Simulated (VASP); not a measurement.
# CmAs (Fm-3m) in VASP: single point with PBE

Aim: the single point of CmAs with PBE.

Program: VASP 6.6.1. These are calculated values, not measurements. Logs are shortened: lines on timing, memory, paths and dates and some standing lists are left out, and cuts for length are marked.

## (1) The cell of the first run

Symmetry: Fm-3m, No. 225, cubic system. The conventional cell has a = 5.901 Å, b = 5.901 Å, c = 5.901 Å, α = 90.00°, β = 90.00°, γ = 90.00°. Within 3.9 Å of Cm (site symmetry m-3m) lie 6 As at 2.95 Å. Within 3.9 Å of As (site symmetry m-3m) lie 6 Cm at 2.95 Å.

## (2) Single point, PBE, collinear spin

Contents of INCAR:

```
PREC = Accurate
ENCUT = 520
EDIFF = 1E-7
ISMEAR = -1
SIGMA = 0.05
LREAL = F
LASPH = T
NELM = 150
ALGO = Normal
ISIF = 2
LWAVE = F
LCHARG = F
ISPIN = 2
MAGMOM = 7 0
LORBIT = 11
LMAXMIX = 6
GGA = PE
NBANDS = 22
```

Contents of KPOINTS:

```
regular mesh
0
Gamma
  10 10 10
```

Contents of POSCAR:

```
CmAs
1.0
    0.0000000000      2.9505000000      2.9505000000
    2.9505000000      0.0000000000      2.9505000000
    2.9505000000      2.9505000000      0.0000000000
Cm As
1 1
Direct
    0.5000000000      0.5000000000      0.5000000000
    0.0000000000      0.0000000000      0.0000000000
```

Potentials or basis: VASP PAW PBE potentials, release 64 (Cm, As).

Command:

```bash
$ cat potpaw_PBE.64/Cm/POTCAR potpaw_PBE.64/As/POTCAR > POTCAR
$ mpirun -np 1 vasp_std > vasp.out
```

OUTCAR:

```text
PREC = Accurate
   ENCUT = 520
   EDIFF = 1E-7
   ISMEAR = -1
   LREAL = F
   LASPH = T
   NELM = 150
   ISIF = 2
   ISPIN = 2
   LORBIT = 11
   GGA = PE

 ion  position               nearest neighbor table
   1  0.500  0.500  0.500-   2 2.95   2 2.95   2 2.95   2 2.95   2 2.95   2 2.95
   2  0.000  0.000  0.000-   1 2.95   1 2.95   1 2.95   1 2.95   1 2.95   1 2.95

  LATTYP: Found a face centered cubic cell.
 ALAT       =     5.9010000000

  Lattice vectors:

 A1 = (   0.0000000000,   2.9505000000,   2.9505000000)
 A2 = (   2.9505000000,   0.0000000000,   2.9505000000)
 A3 = (   2.9505000000,   2.9505000000,   0.0000000000)

Analysis of symmetry for initial positions (statically):
=====================================================================
 Subroutine PRICEL returns:
 Original cell was already a primitive cell.

 Routine SETGRP: Setting up the symmetry group for a
 face centered cubic supercell.

 Subroutine GETGRP returns: Found 48 space group operations
 (whereof 48 operations were pure point group operations)
 out of a pool of 48 trial point group operations.

The static configuration has the point symmetry O_h .

Analysis of symmetry for dynamics (positions and initial velocities):
=====================================================================
 Subroutine PRICEL returns:
 Original cell was already a primitive cell.

 Routine SETGRP: Setting up the symmetry group for a
 face centered cubic supercell.

 Subroutine GETGRP returns: Found 48 space group operations
 (whereof 48 operations were pure point group operations)
 out of a pool of 48 trial point group operations.

The dynamic configuration has the point symmetry O_h .

Analysis of structural, dynamic, and magnetic symmetry:
=====================================================================
 Subroutine PRICEL returns:
 Original cell was already a primitive cell.

 Routine SETGRP: Setting up the symmetry group for a
 face centered cubic supercell.

 Subroutine GETGRP returns: Found 48 space group operations
 (whereof 48 operations were pure point group operations)
 out of a pool of 48 trial point group operations.

The overall configuration has the point symmetry O_h .

 Subroutine INISYM returns: Found 48 space group operations
 (whereof 48 operations are pure point group operations),
 and found     1 'primitive' translations

----------------------------------------------------------------------------------------

                                     Primitive cell

  volume of cell :      51.3709

  direct lattice vectors                    reciprocal lattice vectors
     0.000000000  2.950500000  2.950500000    -0.169462803  0.169462803  0.169462803
     2.950500000  0.000000000  2.950500000     0.169462803 -0.169462803  0.169462803
     2.950500000  2.950500000  0.000000000     0.169462803  0.169462803 -0.169462803

  length of vectors
     4.172637116  4.172637116  4.172637116     0.293518185  0.293518185  0.293518185

  position of ions in fractional coordinates (direct lattice)
     0.500000000  0.500000000  0.500000000
     0.000000000  0.000000000  0.000000000

  ion indices of the primitive-cell ions
   primitive index   ion index
                 1           1
                 2           2

----------------------------------------------------------------------------------------

 KPOINTS: regular mesh

Automatic generation of k-mesh.
 Grid dimensions read from file:
 generate k-points for:   10   10   10

 Generating k-lattice:

  Cartesian coordinates                     Fractional coordinates (reciprocal lattice)
    -0.016946280  0.016946280  0.016946280     0.100000000  0.000000000  0.000000000
     0.016946280 -0.016946280  0.016946280     0.000000000  0.100000000  0.000000000
     0.016946280  0.016946280 -0.016946280     0.000000000  0.000000000  0.100000000

  Length of vectors
     0.029351818  0.029351818  0.029351818

  Shift w.r.t. Gamma in fractional coordinates (k-lattice)
     0.000000000  0.000000000  0.000000000

 Subroutine IBZKPT returns following result:
 ===========================================

 Found     47 irreducible k-points:

 Following reciprocal coordinates:
            Coordinates               Weight
  0.000000  0.000000  0.000000      1.000000
  0.100000  0.000000  0.000000      8.000000
  0.200000  0.000000  0.000000      8.000000
  0.300000  0.000000  0.000000      8.000000
  0.400000  0.000000  0.000000      8.000000
  0.500000  0.000000  0.000000      4.000000
[... 16 lines left out ...]
  0.300000  0.300000  0.000000      6.000000
  0.400000  0.300000  0.000000     24.000000
 [... further k-points ...]
   k-points           NKPTS =     47   k-points in BZ     NKDIM =     47   number of bands    NBANDS=     22
   number of dos      NEDOS =    301   number of ions     NIONS =      2
   total plane-waves  NPLWV =  32768
   dimension x,y,z NGX =    32 NGY =   32 NGZ =   32
   dimension x,y,z NGXF=    64 NGYF=   64 NGZF=   64
   ions per type =               1   1
   NGX,Y,Z   is equivalent  to a cutoff of  12.75, 12.75, 12.75 a.u.
   NGXF,Y,Z  is equivalent  to a cutoff of  25.50, 25.50, 25.50 a.u.
 SYSTEM =  unknown system
   PREC   = accura    normal or accurate (medium, high low for compatibility)
   ISTART =      0    job   : 0-new  1-cont  2-samecut
   ICHARG =      2    charge: 1-file 2-atom 10-const
   ISPIN  =      2    spin polarized calculation?
   LNONCOLLINEAR =      F non collinear calculations
   LSORBIT =      F    spin-orbit coupling
   LASPH  =      T    aspherical Exc in radial PAW
   ENCUT  =  520.0 eV  38.22 Ry    6.18 a.u.   7.76  7.76  7.76*2*pi/ulx,y,z
   NELM   =    150;   NELMIN=  2; NELMDL= -5     # of ELM steps
   EDIFF  = 0.1E-06   stopping-criterion for ELM
   LREAL  =      F    real-space projection
   EDIFFG = 0.1E-05   stopping-criterion for IOM
   NSW    =      0    number of steps for IOM
   IBRION =     -1    ionic relax: 0-MD 1-quasi-New 2-CG
   NFREE  =      0    steps in history (QN), initial steepest desc. (CG)
   ISIF   =      2    stress and relaxation
   ISYM   =      2    0-nonsym 1-usesym 2-fastsym
   POTIM  = 0.5000    time-step for ionic-motion
   TEBEG  =    0.0;   TEEND  =   0.0 temperature during run
   PSTRESS=    0.0 pullay stress
   NELECT =      23.0000    total number of electrons
   NUPDOWN=      -1.0000    fix difference up-down
   EMIN   =  10.00;   EMAX   =-10.00  energy-range for DOS
   EFERMI =   0.00;   METHOD = LEGACY
   ISMEAR =    -1;   SIGMA  =   0.05  broadening in eV -4-tet -1-fermi 0-gaus
   EFERMI_NEDOS =   21; number of points for ismear=-14 and -15
   IALGO  =     38    algorithm
   IMIX   =      4    mixing-type and parameters
     AMIX     =   0.40;   BMIX     =  1.00
     AMIX_MAG =   1.60;   BMIX_MAG =  1.00
  volume/ion in A,a.u.               =      25.69       173.33
  Fermi-wavevector in a.u.,A,eV,Ry     =   1.252406  2.366704 21.341023  1.568521
  Thomas-Fermi vector in A             =   2.386308
   LORBIT       =     11    0 simple, 1 ext, 2 COOP (PROOUT), +10 PAW based schemes
   GGA     = PE    functional components
   LHFCALC =     F    Hartree Fock is set to
   AEXX    =    0.0000 exact exchange contribution
   IVDW    =     0    specifies the selected vdW correction
   LEPSILON=     F    determine dielectric tensor
   LRPA    =     F    only Hartree local field effects (RPA)
 spin polarized calculation
  energy-cutoff  :      520.00
  volume of cell :       51.37
 maximum number of plane-waves:      1411
   NGX = 15   NGY = 15   NGZ = 15

 number of electron      23.0000001 magnetization       6.9664995

 Free energy of the ion-electron system (eV)
  ---------------------------------------------------
  ext. energy  EPLUGINS =         0.00000000
  ---------------------------------------------------
  free energy    TOTEN  =       -25.06834071 eV

  energy without entropy =      -25.06598012  energy(sigma->0) =      -25.06716041

 E-fermi :   7.5487     XC(G=0): -10.5364

 val. band max:        7.5075701294   @ k =   0.5000   0.5000   0.0000
 cond. band min:       7.5916190351   @ k =   0.5000   0.4000   0.0000
 fundamental gap:      0.0840489057
 Fermi energy:         7.5487261627

 spin component 1

 k-point     1 :       0.0000    0.0000    0.0000
  band No.  band energies     occupation
      1     -44.3682      1.00000
      2     -14.0861      1.00000
      3     -14.0861      1.00000
      4     -14.0861      1.00000
      5      -3.7004      1.00000
      6       4.4261      1.00000
[... 14 lines left out ...]
     21       9.9659      0.00000
     22      15.2743      0.00000

 k-point     2 :       0.1000    0.0000    0.0000
  band No.  band energies     occupation
      1     -44.3677      1.00000
      2     -14.1198      1.00000
      3     -14.0886      1.00000
      4     -14.0886      1.00000
      5      -3.5633      1.00000
      6       4.3576      1.00000
[... 14 lines left out ...]
     21      11.0207      0.00000
     22      15.6814      0.00000

 k-point     3 :       0.2000    0.0000    0.0000
  band No.  band energies     occupation
      1     -44.3663      1.00000
      2     -14.2059      1.00000
      3     -14.0950      1.00000
      4     -14.0950      1.00000
      5      -3.1848      1.00000
      6       4.1066      1.00000
[... 14 lines left out ...]
     21      12.6309      0.00000
     22      16.6251      0.00000
[... 476 lines left out ...]
 k-point    23 :       0.3000    0.3000    0.0000
  band No.  band energies     occupation
      1     -44.3632      1.00000
      2     -14.2726      1.00000
      3     -14.1554      1.00000
      4     -14.1554      1.00000
      5      -2.7909      1.00000
      6       4.0222      1.00000
[... 14 lines left out ...]
     21      15.1285      0.00000
     22      17.5685      0.00000

 k-point    24 :       0.4000    0.3000    0.0000
  band No.  band energies     occupation
      1     -44.3621      1.00000
      2     -14.3107      1.00000
      3     -14.1753      1.00000
      4     -14.1662      1.00000
      5      -2.6592      1.00000
      6       4.1468      1.00000
[... 14 lines left out ...]
     21      13.9500      0.00000
     22      17.2547      0.00000

 [... further k-points ...]

 spin component 2

 k-point     1 :       0.0000    0.0000    0.0000
  band No.  band energies     occupation
      1     -40.6597      1.00000
      2     -11.3746      1.00000
      3     -11.3746      1.00000
      4     -11.3746      1.00000
      5      -3.6396      1.00000
      6       6.7276      1.00000
[... 14 lines left out ...]
     21      10.5650      0.00000
     22      16.0658      0.00000

 k-point     2 :       0.1000    0.0000    0.0000
  band No.  band energies     occupation
      1     -40.6589      1.00000
      2     -11.4261      1.00000
      3     -11.3775      1.00000
      4     -11.3775      1.00000
      5      -3.4914      1.00000
      6       6.2563      1.00000
[... 14 lines left out ...]
     21      11.6172      0.00000
     22      16.4758      0.00000

 k-point     3 :       0.2000    0.0000    0.0000
  band No.  band energies     occupation
      1     -40.6570      1.00000
      2     -11.5555      1.00000
      3     -11.3851      1.00000
      4     -11.3851      1.00000
      5      -3.0893      1.00000
      6       5.2231      1.00000
[... 14 lines left out ...]
     21      13.1247      0.00000
     22      17.5349      0.00000
[... 476 lines left out ...]
 k-point    23 :       0.3000    0.3000    0.0000
  band No.  band energies     occupation
      1     -40.6528      1.00000
      2     -11.6420      1.00000
      3     -11.4684      1.00000
      4     -11.4684      1.00000
      5      -2.7396      1.00000
      6       4.5121      1.00000
[... 14 lines left out ...]
     21      16.1555      0.00000
     22      18.3170      0.00000

 k-point    24 :       0.4000    0.3000    0.0000
  band No.  band energies     occupation
      1     -40.6512      1.00000
      2     -11.6920      1.00000
      3     -11.4956      1.00000
      4     -11.4825      1.00000
      5      -2.6316      1.00000
      6       4.6366      1.00000
[... 14 lines left out ...]
     21      15.0311      0.00000
     22      17.9486      0.00000

 [... further k-points ...]
[... 5 lines left out ...]
  --------------------------------------------------------------------------------------
  -------------------------------------------------------------------------------------
  Total        0.1793440      0.1793440      0.1793440      0.0000000      0.0000000      0.0000000
  in kB        5.5934594      5.5934594      5.5934594      0.0000000      0.0000000      0.0000000
  external PRESSURE =       5.5934594 kB  Pullay stress =       0.0000000 kB

 VOLUME and BASIS-vectors are now :
 -----------------------------------------------------------------------------
  energy-cutoff  :      520.00
  volume of cell :       51.37
      direct lattice vectors                 reciprocal lattice vectors
     0.000000000  2.950500000  2.950500000    -0.169462803  0.169462803  0.169462803
     2.950500000  0.000000000  2.950500000     0.169462803 -0.169462803  0.169462803
     2.950500000  2.950500000  0.000000000     0.169462803  0.169462803 -0.169462803

 POSITION                                       TOTAL-FORCE (eV/Angst)
 -----------------------------------------------------------------------------------
      2.95050      2.95050      2.95050         0.000000      0.000000     -0.000000
      0.00000      0.00000      0.00000        -0.000000     -0.000000      0.000000
 -----------------------------------------------------------------------------------
    total drift:                               -0.000000     -0.000000      0.000000

  FREE ENERGIE OF THE ION-ELECTRON SYSTEM (eV)
  ---------------------------------------------------
  free  energy   TOTEN  =       -25.0683407076 eV

  energy  without entropy=      -25.0659801215  energy(sigma->0) =      -25.06716041

 total charge

# of ion       s       p       d       f       tot
--------------------------------------------------
    1        2.154   6.261   0.737   6.984  16.136
    2        1.209   1.638   0.019   0.000   2.865
--------------------------------------------------
tot          3.363   7.898   0.756   6.984  19.002

 magnetization (x)

# of ion       s       p       d       f       tot
--------------------------------------------------
    1        0.020  -0.104   0.165   6.657   6.738
    2       -0.010  -0.090   0.009   0.000  -0.091
--------------------------------------------------
tot          0.009  -0.194   0.174   6.657   6.646
```

Run time: 2.5 min. Hardware: 1 thread of AMD EPYC 7R13 (Zen 3), shared host; peak memory 0.25 GiB.

What came out:

```yaml
Free_energy: -25.0683 eV
Pressure: 0.6 GPa
Band_gap_on_the_k_mesh: zero (filled and empty bands overlap)
Net_moment: 6.97 μB per cell
Site_moments: Cm +6.74; As -0.09 μB
Valence_electrons_inside_the_program's_atomic_spheres: Cm 16.14; As 2.87
```

Levels at points of the mesh, in eV from the Fermi level:
Spin up:
```csv
k point,band 12,band 13,band 14,band 15,band 16,band 17,band 18,band 19
"(0.00, 0.00, 0.00)",-2.55,0.93,0.93,0.93,1.09,1.09,1.09,1.96
"(0.50, 0.00, 0.00)",-2.54,-2.54,-2.45,-2.45,3.76,3.76,3.83,4.04
"(0.50, 0.50, 0.00)",-2.59,-2.37,-1.05,-0.04,-0.04,2.79,3.25,4.81
```
Spin down:
```
           k point  band 5  band 6  band 7  band 8  band 9  band 10  band 11  band 12
(0.00, 0.00, 0.00)  -11.19   -0.82   -0.82   -0.82    0.89     1.38     1.38     1.38
(0.50, 0.00, 0.00)   -9.38   -4.53   -2.15   -2.15    0.84     1.00     1.00     1.24
(0.50, 0.50, 0.00)  -10.32   -2.00   -1.04   -1.04   -0.24     1.10     1.13     1.20
```

Caveat: the magnetic or orbital state may not be the lowest; spin-orbit coupling is left out, which moves the levels of the heavy elements.

The gap in the log of VASP goes by the Fermi energy; the results here count the filled bands.